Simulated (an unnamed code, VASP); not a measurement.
# Two plane-wave programs on TiOs

```
Ti Os
1.0
     3.03990    0.00000    0.00000
     0.00000    3.03990    0.00000
     0.00000    0.00000    3.03990
Ti Os
1 1
Cartesian
  1.5199 1.5199 1.5199
  0.0000 0.0000 0.0000
```

Alike in both runs: functional LDA; k mesh 14 × 14 × 14; occupations gaussian, width 0.1 eV; no spin polarisation.

The unnamed code relaxed the structure, and its values are those at the end. VASP's run is a single point on that final structure, the one shown.

|  | VASP | unnamed code |
| --- | --- | --- |
| version | VASP 6.6.1 | unnamed code |
| potentials or method | VASP PAW LDA potentials, release 64 (Ti_sv, Os) | scalar-relativistic, plane waves, PAW |
| plane-wave cutoff (eV) | 520 | 420 |
| valence electrons in the cell | 20 | 28 |

```csv
,VASP,unnamed code,unnamed code less VASP
gap on the k mesh at the Fermi level (eV),none,none,-
pressure (GPa),0.4,0.0,-0.42
```

LDA's correlation is that of Perdew and Zunger in VASP and of Perdew and Wang (1992) in the unnamed code. A gap of «none» marks a metal or a gap that the smearing closes. VASP's potentials hold 20 valence electrons a cell and the unnamed code's 28, so a difference there can come from the potentials and not from the codes.

Spin-orbit coupling is off throughout.

Run times:

- unnamed code: 8.4 s of wall time on 1 thread of an Arm Neoverse V1, started by `dft run input.yaml --threads 1 --pin off --max-ram 3072MiB --backend cpu --events-out ev --progress --plain --runs-dir out`.

Each run was timed once on a shared host, so it is rough. The unnamed code's time covers its whole relaxation, of 2 steps. The unnamed code was a development build.
